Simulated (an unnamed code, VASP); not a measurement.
# Two plane-wave programs on In4Ru

The input INCAR:

```
PREC = Accurate ; ENCUT = 560
EDIFF = 1E-7 ; ISMEAR = 0
SIGMA = 0.2 ; LREAL = F
LASPH = T ; NELM = 120
ALGO = Normal ; ISIF = 3
LWAVE = F ; LCHARG = F
GGA = PE ; IBRION = 2
NSW = 36 ; EDIFFG = -0.08
GGA_COMPAT = F ; NELMIN = 4
```

The input KPOINTS:

```
Automatic mesh
0
Gamma
  4 4 4
```

Contents of POSCAR:

```
In4Ru
1.0
    4.7582849800      0.0000000000      0.0000000000
    0.0000000000      4.7582849800      0.0000000000
    0.0000000000      0.0000000000      4.7582849800
In Ru
4 1
Direct
    0.5000000000      0.5000000000      0.5000000000
    0.0000000000      0.5000000000      0.5000000000
    0.5000000000      0.0000000000      0.5000000000
    0.5000000000      0.5000000000      0.0000000000
    0.0000000000      0.0000000000      0.0000000000
```

Input for the unnamed code:

```yaml
crystal:
  lattice:
    - [4.75828498, 0.0, 0.0]
    - [0.0, 4.75828498, 0.0]
    - [0.0, 0.0, 4.75828498]
  atoms:
    - { symbol: In, position: [0.5, 0.5, 0.5] }
    - { symbol: In, position: [0.0, 0.5, 0.5] }
    - { symbol: In, position: [0.5, 0.0, 0.5] }
    - { symbol: In, position: [0.5, 0.5, 0.0] }
    - { symbol: Ru, position: [0.0, 0.0, 0.0] }
basis:
  ecutwfc: 420
kpoints:
  mp_grid: { grid: [4, 4, 4] }
hamiltonian:
  xc: pbe
scf:
  occupations: { method: gaussian, width: 0.2 }
  lower_state_search: "off"
output:
  forces: true
  stress: true
  eigenvalues: true
relax:
  adjacent_minimum: "off"
  f_tol: 0.08
  max_steps: 16
  cell: { stress_tol: 0.8 }
```

Change from the starting cell: species swapped into the Mn4N type (Pm-3m, No. 221).

Alike in both runs: task relaxation of cell and atoms; functional PBE; k mesh 4 × 4 × 4; occupations gaussian, width 0.2 eV; no spin polarisation.

|  | VASP | unnamed code |
| --- | --- | --- |
| version | VASP 6.6.1 | unnamed code |
| potentials or method | VASP PAW PBE potentials, release 64 (In_d, Ru_sv) | scalar-relativistic, plane waves, PAW |
| plane-wave cutoff (eV) | 560 | 420 |
| valence electrons in the cell | 68 | 68 |

```csv
,VASP,unnamed code,unnamed code less VASP
"gap on the k mesh at the Fermi level, each at its own relaxed structure (eV)",none,none,-
relaxed volume (Å³/atom),31.69,30.86,-0.828
relaxed length of the cell vector where the two differ most in proportion (Å),5.411,5.364,-0.0475
```

A gap of «none» marks a metal or a gap that the smearing closes.

Noted on VASP's run: the volume moved by over 15 %.

How long it took:

- unnamed code: 14 s of wall time on 1 thread of an Intel Xeon Platinum 8488C (Sapphire Rapids), started by `dft run input.yaml --threads 1 --pin off --max-ram 2560MiB --backend cpu --events-out ev --progress --plain --runs-dir out`.

Each run was timed once on a shared host, so it is rough. The unnamed code's time covers its whole relaxation, of 6 steps. The unnamed code was a development build. These times show the scale of the cost.
